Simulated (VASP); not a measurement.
Set up this calculation in VASP 6.6.1, as the native input.

```
Task                   : single point
Functional             : PBE
Dispersion             : D3(BJ)
Potentials or basis    : VASP PAW PBE potentials, release 64 (C, O)
Cutoff                 : 520 eV
k mesh                 : 6 × 6 × 6
Occupations            : gaussian, width 0.02 eV
Spin                   : no spin polarisation
Dipole correction      : no
Further INCAR settings : ALGO = Normal; EDIFF = 1e-06; NBANDS = 25
```

The structure of CO2 lies in POSCAR:

```
CO2
1.0
    4.3086899575      0.0000000000      0.0000000000
    0.0000000000      4.3086899575      0.0000000000
    0.0000000000      0.0000000000      4.6191572381
C O
2 4
Direct
    0.5000000000      0.5000000000      0.5000000000
    0.0000000000      0.0000000000      0.0000000000
    0.3082693069      0.6917306931      0.5000000000
    0.6917306931      0.3082693069      0.5000000000
    0.1917306931      0.1917306931      0.0000000000
    0.8082693069      0.8082693069      0.0000000000
```

One way to write it, as run:

INCAR

```
PREC = Accurate ; ENCUT = 520
EDIFF = 1E-6 ; ISMEAR = 0
SIGMA = 0.02 ; LREAL = F
LASPH = T ; NELM = 60
ALGO = Normal ; ISIF = 2
LWAVE = F ; LCHARG = F
GGA = PE ; IVDW = 12
NBANDS = 25
```

KPOINTS

```
regular mesh
0
Gamma
  6 6 6
```

Potentials or basis: VASP PAW PBE potentials, release 64 (C, O).

Run with:

```bash
$ cat potpaw_PBE.64/C/POTCAR potpaw_PBE.64/O/POTCAR > POTCAR
$ mpirun -np 1 vasp_std > vasp.out
```

Results of the run:

| Property | Result |
| --- | --- |
| Pressure | 2.4 GPa |
| Largest force | 0.641 eV/Å |
| Band gap on the k mesh | 6.59 eV (least direct gap 7.00 eV) |
| Dispersion energy per atom | -0.073 eV |

Run time: 79 s on 1 thread of Intel Xeon 8259CL (shared host), peak memory 0.23 GiB.
